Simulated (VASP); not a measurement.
Crystal: AlIn.

```
CELL_PARAMETERS angstrom
4.33026 0.00000 0.00000
-2.16513 3.75011 0.00000
0.00000 0.00000 5.56029
ATOMIC_POSITIONS crystal
Al 0.00000 0.00000 0.50000
In 0.66667 0.33333 0.50000
```

The cell was generated, and may not be a known phase.

- Program: VASP 6.6.1
- Task: relaxation of cell and atoms
- Functional: PBE
- Potentials or basis: VASP PAW PBE potentials, release 64 (Al, In_d)
- Cutoff: 500 eV
- k mesh: 6 × 6 × 4
- Occupations: gaussian, width 0.1 eV
- Spin: no spin polarisation

At the start: pressure 5.4 GPa; volume 45.15 Å³/atom.

**Question.** How do energy, volume and symmetry change on relaxing?

**Answer.** Over 16 steps the energy falls by 766.7 meV/atom and the volume is 29.56 Å³/atom (-34.5 %); space group P-6m2 (No. 187, to 0.1 Å) before and after.

Step by step:
```
step  energy change (eV)  largest force (eV/Å)  pressure (GPa)  volume (Å³)
   1              0.0000                0.0000            5.43        90.29
   2             -0.3340                0.0000           -1.12       111.31
   3             -0.3548                0.0000           -0.16       105.82
   4             -0.3551                0.0000           -0.28       106.42
   5             -0.3615                0.0000           -0.30       105.21
   6             -0.3838                0.0000           -0.37       101.56
   7             -0.4457                0.0000           -0.67        94.22
   8             -0.7266                0.0000           -1.43        79.39
   9             -0.7074                0.0000           14.26        49.19
  10             -0.8370                0.0000           -1.66        75.22
  11             -1.3637                0.0000           -1.75        62.28
  12             -1.5042                0.0000            2.61        55.75
  13             -1.5201                0.0000            0.41        57.93
  14             -1.5235                0.0000            1.33        56.94
  15             -1.5050                0.0000           -2.00        63.03
  16             -1.5333                0.0000           -0.06        59.12
```

Final structure:
```xyz
2
Lattice="4.8374 0.0000 0.0000 -2.4187 4.1893 0.0000 0.0000 0.0000 2.9172" Properties=species:S:1:pos:R:3 pbc="T T T"
Al    0.0000    0.0000    1.4586
In    2.4187    1.3964    1.4586
```

Caveat: the volume moved by over 15 % at a fixed basis, so the end points are rough; the relaxation moved the vacuum too, so the length across it says nothing of the material.

Timing: the PBE cell relaxation behind this (2 atoms in its input) took 3.8 min on one MPI rank of Intel Xeon 8481C. Launch command: `mpirun -np 1 vasp_std > vasp.out`. The host was shared, so the time is rough.
